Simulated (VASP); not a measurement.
The system is WSe2.

```
W Se
1.0
     3.30078    0.00000    0.00000
    -1.65039    2.85856    0.00000
     0.00000    0.00000   14.60385
W Se
2 4
Direct
  0.33333 0.66667 0.25000
  0.66667 0.33333 0.75000
  0.33333 0.66667 0.63565
  0.66667 0.33333 0.13565
  0.33333 0.66667 0.86435
  0.66667 0.33333 0.36435
```

```yaml
Program: VASP 6.6.1
Task: relaxation of shape and atoms at fixed volume
Functional: PBE
Potentials_or_basis: VASP PAW PBE potentials, release 64 (W_sv, Se)
Cutoff: 600 eV
k_mesh: 10 × 10 × 2
Occupations: gaussian, width 0.05 eV
Spin: collinear spin
Starting_moments: "[0.05, 0.05, 0.0, 0.0, 0.0, 0.0] μB"
```

At the start: pressure 2.4 GPa; volume 22.97 Å³/atom.

Question: How do energy, volume and symmetry change on relaxing?

Answer: Over 5 steps the energy falls by 2.9 meV/atom; space group P6_3/mmc (No. 194, to 0.1 Å) before and after; moment 0.00 μB per cell.

The path:
```csv
step,energy change (eV),largest force (eV/Å),pressure (GPa),volume (Å³)
1,0.0000,0.3140,2.37,137.79
2,-0.0096,0.0234,1.16,137.79
3,-0.0096,0.0246,1.16,137.79
4,-0.0145,0.0171,0.79,137.79
5,-0.0173,0.0049,0.17,137.79
```

Final structure:
```xyz
6
Lattice="3.3216 0.0000 0.0000 -1.6608 2.8766 0.0000 0.0000 0.0000 14.4210" Properties=species:S:1:pos:R:3 pbc="T T T"
W     0.0000    1.9177    3.6053
W     1.6608    0.9589   10.8158
Se    0.0000    1.9177    9.1360
Se    1.6608    0.9589    1.9255
Se    0.0000    1.9177   12.4955
Se    1.6608    0.9589    5.2850
```

Caveat: this functional lacks dispersion, which binds layers or chains, so the pressure and a relaxed spacing across them are unreliable.

The PBE cell relaxation behind this (6 atoms in its input) took 9 min (wall time) on 4 MPI ranks of virtual AMD Turin. Launch command: `mpirun -np 4 vasp_std > vasp.out`. The host was shared with other jobs.
